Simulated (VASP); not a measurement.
# SnH (P4/nmm) in VASP: notebook

The runs below take SnH through single point, relaxation of cell and atoms, with PBE.

Program: VASP 6.6.1. These are calculated values, not measurements. Logs are shortened: lines on timing, memory, paths and dates and some standing lists are left out, and cuts for length are marked.

### 1 The cell of the first run

Symmetry: P4/nmm, No. 129, tetragonal system. Conventional cell: a = 3.743 Å, b = 3.743 Å, c = 4.729 Å, α = 90.00°, β = 90.00°, γ = 90.00°. Within 2.9 Å of Sn (site symmetry 4mm) lie 4 H at 2.18 Å. Within 2.9 Å of H (site symmetry -4m2) lie 4 Sn at 2.18 Å and 4 H at 2.65 Å.

### 2 Single point, PBE

Contents of INCAR:

```
SYSTEM = SnH
PREC = Accurate
ENCUT = 520
EDIFF = 1E-6
ISMEAR = 0
SIGMA = 0.1
LREAL = .FALSE.
LASPH = .TRUE.
NELM = 100
ALGO = Normal
ISIF = 2
LWAVE = .FALSE.
LCHARG = .FALSE.
GGA = PE
NBANDS = 23
```

Contents of KPOINTS:

```
Automatic mesh
0
G
  6 6 4
  0 0 0
```

Contents of POSCAR:

```
SnH
1.0
    3.7425878221      0.0000000000      0.0000000000
    0.0000000000      3.7425878221      0.0000000000
    0.0000000000      0.0000000000      4.7290851556
Sn H
2 2
Direct
    0.0000000000      0.5000000000      0.2351000000
    0.5000000000      0.0000000000      0.7649000000
    0.0000000000      0.0000000000      0.0000000000
    0.5000000000      0.5000000000      0.0000000000
```

Potentials or basis: VASP PAW PBE potentials, release 64 (Sn_d, H).

Started as:

```sh
cat potpaw_PBE.64/Sn_d/POTCAR potpaw_PBE.64/H/POTCAR > POTCAR
mpirun -np 1 vasp_std > vasp.out
```

OUTCAR:

```text
SYSTEM = SnH
   PREC = Accurate
   ENCUT = 520
   EDIFF = 1E-6
   ISMEAR = 0
   LREAL = .FALSE.
   LASPH = .TRUE.
   NELM = 100
   ISIF = 2
   GGA = PE

 ion  position               nearest neighbor table
   1  0.000  0.500  0.235-   3 2.18   4 2.18   3 2.18   4 2.18   2 3.46   2 3.46   2 3.46   2 3.46
                             2 3.64   2 3.64   2 3.64   2 3.64
   2  0.500  0.000  0.765-   3 2.18   4 2.18   4 2.18   3 2.18   1 3.46   1 3.46   1 3.46   1 3.46
                             1 3.64   1 3.64   1 3.64   1 3.64
   3  0.000  0.000  0.000-   1 2.18   2 2.18   1 2.18   2 2.18
   4  0.500  0.500  0.000-   1 2.18   2 2.18   2 2.18   1 2.18

  LATTYP: Found a simple tetragonal cell.
 ALAT       =     3.7425878221
 C/A-ratio  =     1.2635869565

  Lattice vectors:

 A1 = (   3.7425878221,   0.0000000000,   0.0000000000)
 A2 = (   0.0000000000,   3.7425878221,   0.0000000000)
 A3 = (   0.0000000000,   0.0000000000,   4.7290851556)

Analysis of symmetry for initial positions (statically):
=====================================================================
 Subroutine PRICEL returns:
 Original cell was already a primitive cell.

 Routine SETGRP: Setting up the symmetry group for a
 simple tetragonal supercell.

 Subroutine GETGRP returns: Found 16 space group operations
 (whereof  8 operations were pure point group operations)
 out of a pool of 16 trial point group operations.

The static configuration has the point symmetry D_2d.
 The point group associated with its full space group is D_4h.

Analysis of symmetry for dynamics (positions and initial velocities):
=====================================================================
 Subroutine PRICEL returns:
 Original cell was already a primitive cell.

 Routine SETGRP: Setting up the symmetry group for a
 simple tetragonal supercell.

 Subroutine GETGRP returns: Found 16 space group operations
 (whereof  8 operations were pure point group operations)
 out of a pool of 16 trial point group operations.

The dynamic configuration has the point symmetry D_2d.
 The point group associated with its full space group is D_4h.

 Subroutine INISYM returns: Found 16 space group operations
 (whereof  8 operations are pure point group operations),
 and found     1 'primitive' translations

----------------------------------------------------------------------------------------

[... 95 lines left out ...]
   NELM   =    100;   NELMIN=  2; NELMDL= -5     # of ELM steps
   EDIFF  = 0.1E-05   stopping-criterion for ELM
   LREAL  =      F    real-space projection
   EDIFFG = 0.1E-04   stopping-criterion for IOM
   NSW    =      0    number of steps for IOM
   IBRION =     -1    ionic relax: 0-MD 1-quasi-New 2-CG
   NFREE  =      0    steps in history (QN), initial steepest desc. (CG)
   ISIF   =      2    stress and relaxation
   ISYM   =      2    0-nonsym 1-usesym 2-fastsym
   POTIM  = 0.5000    time-step for ionic-motion
   TEBEG  =    0.0;   TEEND  =   0.0 temperature during run
   PSTRESS=    0.0 pullay stress
   NELECT =      30.0000    total number of electrons
   NUPDOWN=      -1.0000    fix difference up-down
   EMIN   =  10.00;   EMAX   =-10.00  energy-range for DOS
   EFERMI =   0.00;   METHOD = LEGACY
   ISMEAR =     0;   SIGMA  =   0.10  broadening in eV -4-tet -1-fermi 0-gaus
   EFERMI_NEDOS =   21; number of points for ismear=-14 and -15
   IALGO  =     38    algorithm
   IMIX   =      4    mixing-type and parameters
     AMIX     =   0.40;   BMIX     =  1.00
     AMIX_MAG =   1.60;   BMIX_MAG =  1.00
  volume/ion in A,a.u.               =      16.56       111.75
  Fermi-wavevector in a.u.,A,eV,Ry     =   1.257211  2.375784 21.505093  1.580580
  Thomas-Fermi vector in A             =   2.390881
   LORBIT       =      0    0 simple, 1 ext, 2 COOP (PROOUT), +10 PAW based schemes
   GGA     = PE    functional components
   LHFCALC =     F    Hartree Fock is set to
   AEXX    =    0.0000 exact exchange contribution
   IVDW    =     0    specifies the selected vdW correction
   LEPSILON=     F    determine dielectric tensor
   LRPA    =     F    only Hartree local field effects (RPA)
 non-spin polarized calculation
 Gauss-broadening in eV      SIGMA  =   0.10
  energy-cutoff  :      520.00
  volume of cell :       66.24
 maximum number of plane-waves:      1804
 NGX is ok and might be reduce to    28

 number of electron      30.0000023 magnetization

 Free energy of the ion-electron system (eV)
  ---------------------------------------------------
  ext. energy  EPLUGINS =         0.00000000
  ---------------------------------------------------
  free energy    TOTEN  =       -12.40154759 eV

  energy without entropy =      -12.39621669  energy(sigma->0) =      -12.39888214

 E-fermi :   6.9287     XC(G=0):  -9.8892

 val. band max:        6.8864594524   @ k =   0.3333   0.3333   0.0000
 cond. band min:       7.0010488308   @ k =   0.1667   0.0000   0.5000
 fundamental gap:      0.1145893784
 Fermi energy:         6.9287279828

 k-point     1 :       0.0000    0.0000    0.0000
  band No.  band energies     occupation
      1     -15.0755      2.00000
      2     -15.0111      2.00000
      3     -15.0111      2.00000
      4     -15.0006      2.00000
      5     -14.9822      2.00000
      6     -14.9821      2.00000
[... 613 lines left out ...]
     22      14.8782      0.00000
     23      15.9330      0.00000

 [... further k-points ...]

------------------------ aborting loop because EDIFF is reached ----------------------------------------

  FORCE on cell =-STRESS in cart. coord.  units (eV):
  Direction    XX          YY          ZZ          XY          YZ          ZX
  --------------------------------------------------------------------------------------
  -------------------------------------------------------------------------------------
  Total        1.1454770      1.1454770      1.0729360      0.0000000      0.0000000      0.0000000
  in kB       27.7061268     27.7061268     25.9515473      0.0000000      0.0000000      0.0000000
  external PRESSURE =      27.1212670 kB  Pullay stress =       0.0000000 kB

 VOLUME and BASIS-vectors are now :
 -----------------------------------------------------------------------------
  energy-cutoff  :      520.00
  volume of cell :       66.24
      direct lattice vectors                 reciprocal lattice vectors
     3.742587822  0.000000000  0.000000000     0.267194799  0.000000000  0.000000000
     0.000000000  3.742587822  0.000000000     0.000000000  0.267194799  0.000000000
     0.000000000  0.000000000  4.729085156     0.000000000  0.000000000  0.211457389

 POSITION                                       TOTAL-FORCE (eV/Angst)
 -----------------------------------------------------------------------------------
      0.00000      1.87129      1.11181        -0.000000     -0.000000      1.188232
      1.87129      0.00000      3.61728         0.000000      0.000000     -1.188232
      0.00000      0.00000      0.00000        -0.000000      0.000000      0.000000
      1.87129      1.87129      0.00000        -0.000000     -0.000000      0.000000
 -----------------------------------------------------------------------------------
    total drift:                                0.000000      0.000000     -0.000000

  FREE ENERGIE OF THE ION-ELECTRON SYSTEM (eV)
  ---------------------------------------------------
  free  energy   TOTEN  =       -12.4015475904 eV

  energy  without entropy=      -12.3962166899  energy(sigma->0) =      -12.39888214
```

stdout:

```text
POSCAR found type information on POSCAR SnH
 POSCAR found :  2 types and       4 ions
 scaLAPACK will be used
 LDA part: xc-table for (Slater+PW92), standard interpolation
 POSCAR, INCAR and KPOINTS ok, starting setup
 FFT: planning ... GRIDC
 FFT: planning ... GRID_SOFT
 FFT: planning ... GRID
 WAVECAR not read
 entering main loop
```

It took 21 s on 1 thread of AMD EPYC 9R45 (Zen 5), shared host; peak memory 0.16 GiB.

What came out:

* Free energy: -12.4015 eV
* Pressure: 2.7 GPa
* Largest force: 1.188 eV/Å
* Band gap on the k mesh: zero (bands 15 and 16 overlap by 3.96 eV)

Forces on the atoms (eV/Å):
```
Sn   0.000  0.000  1.188
Sn   0.000  0.000 -1.188
H    0.000  0.000  0.000
H    0.000  0.000  0.000
```

Levels at points of the mesh, in eV from the Fermi level:
| k point | band 12 | band 13 | band 14 | band 15 | band 16 | band 17 | band 18 | band 19 |
| --- | --- | --- | --- | --- | --- | --- | --- | --- |
| (0.00, 0.00, 0.00) | -5.12 | -4.42 | -3.00 | -0.08 | -0.08 | 3.22 | 5.47 | 5.47 |
| (0.50, 0.00, 0.00) | -9.32 | -2.78 | -2.78 | -0.35 | -0.35 | 2.54 | 2.54 | 3.18 |
| (0.50, 0.50, 0.00) | -6.98 | -6.37 | -6.37 | 1.04 | 1.04 | 1.56 | 1.56 | 2.14 |
| (0.00, 0.00, 0.50) | -8.44 | -2.95 | 0.75 | 1.09 | 1.09 | 1.45 | 2.58 | 2.58 |
| (0.50, 0.00, 0.50) | -8.76 | -5.25 | -5.25 | 1.90 | 1.90 | 2.91 | 2.91 | 4.74 |
| (0.50, 0.50, 0.50) | -6.53 | -6.05 | -6.05 | -1.69 | -1.69 | -1.12 | -1.12 | 7.73 |

Caveat: spin-orbit coupling is left out, which moves the levels of the heavy elements; forces of over 1 eV/Å act on the atoms, so gaps and moduli don't describe the material at rest.

### 3 Relaxation of cell and atoms, PBE

Contents of INCAR:

```
ALGO = Normal
EDIFF = 1E-6
EDIFFG = -0.04
ENCUT = 600
GGA = PE
IBRION = 2
ISIF = 3
ISMEAR = 0
LASPH = T
LCHARG = F
LREAL = F
LWAVE = F
NELM = 60
NSW = 90
PREC = Accurate
SIGMA = 0.1
```

Contents of KPOINTS:

```
k-points
0
Gamma
  4 4 4
```

POSCAR is that of step 2.

Potentials or basis: VASP PAW PBE potentials, release 64 (Sn_d, H).

Started as:

```sh
cat potpaw_PBE.64/Sn_d/POTCAR potpaw_PBE.64/H/POTCAR > POTCAR
mpirun -np 1 vasp_std > vasp.out
```

It took 66 s on 1 thread of AMD EPYC 9R45 (Zen 5), shared host; peak memory 0.17 GiB.

The run converged. Its results:

```yaml
Free_energy: -12.7707 eV
Relaxed_volume: 16.44 Å³/atom
Relaxed_cell: a = 3.708 Å, b = 3.708 Å, c = 4.783 Å, α = 90.00°, β = 90.00°, γ = 90.00°
Space_group_after_relaxing_to_0.1_Å: P4/nmm (No. 129)
Energy_gained_by_relaxing: 73.6 meV/atom
Ionic_steps: 8
Pressure_after_relaxing: 0.2 GPa
Largest_force_after_relaxing: 0.039 eV/Å
Band_gap_on_the_k_mesh: zero (bands 15 and 16 overlap by 4.94 eV)
```

Forces in eV/Å, atoms in the order of the input:
```
Sn   0.000  0.000  0.039
Sn   0.000  0.000 -0.039
H    0.000  0.000  0.000
H    0.000  0.000  0.000
```

Stress tensor (GPa, compression positive):
```
0.35 0.00 0.00
0.00 0.35 0.00
0.00 0.00 0.01
```

Step by step:
```tsv
step	energy change (eV)	largest force (eV/Å)	pressure (GPa)	volume (Å³)
1	0.0000	1.5131	2.71	66.24
2	-0.1890	0.7904	-0.79	68.96
3	-0.2277	0.3475	-2.58	70.79
4	-0.2804	0.1516	-1.31	68.16
5	-0.2912	0.0061	-0.28	66.49
6	-0.2912	0.0028	-0.22	66.40
7	-0.2937	0.0220	0.03	66.04
8	-0.2944	0.0392	0.23	65.78
```

Final structure:
```cif
data_structure
_symmetry_space_group_name_H-M 'P 1'
_symmetry_Int_Tables_number 1
_cell_length_a 3.7083
_cell_length_b 3.7083
_cell_length_c 4.7832
_cell_angle_alpha 90.000
_cell_angle_beta 90.000
_cell_angle_gamma 90.000
_cell_volume 65.78
loop_
_atom_site_label
_atom_site_type_symbol
_atom_site_fract_x
_atom_site_fract_y
_atom_site_fract_z
_atom_site_occupancy
Sn1 Sn 0.00000 0.50000 0.27308 1
Sn2 Sn 0.50000 0.00000 0.72692 1
H1 H 0.00000 0.00000 0.00000 1
H2 H 0.50000 0.50000 0.00000 1
```

Levels at points of the mesh, in eV from the Fermi level:
```csv
k point,band 11,band 12,band 13,band 14,band 15,band 16,band 17,band 18
"(0.00, 0.00, 0.00)",-11.30,-4.89,-4.72,-1.95,0.53,0.53,3.73,5.92
"(0.50, 0.00, 0.00)",-8.59,-8.59,-2.43,-2.43,-0.74,-0.74,3.19,3.19
"(0.50, 0.50, 0.00)",-6.01,-6.01,-5.87,-5.87,1.32,1.32,1.51,1.51
"(0.00, 0.00, 0.50)",-10.16,-9.01,-1.88,1.01,1.88,2.16,2.16,2.47
"(0.50, 0.00, 0.50)",-7.78,-7.78,-5.47,-5.47,2.74,2.74,3.57,3.57
"(0.50, 0.50, 0.50)",-5.55,-5.55,-5.28,-5.28,-2.19,-2.19,-0.80,-0.80
```

Caveat: the k points lie up to 0.42 Å⁻¹ apart in the final cell, too coarse for converged energies and pressures of a metal; spin-orbit coupling is left out, which moves the levels of the heavy elements.

(Part 1 of 2 ends here.)

The gap in the log of VASP goes by the Fermi energy; the results here count the filled bands.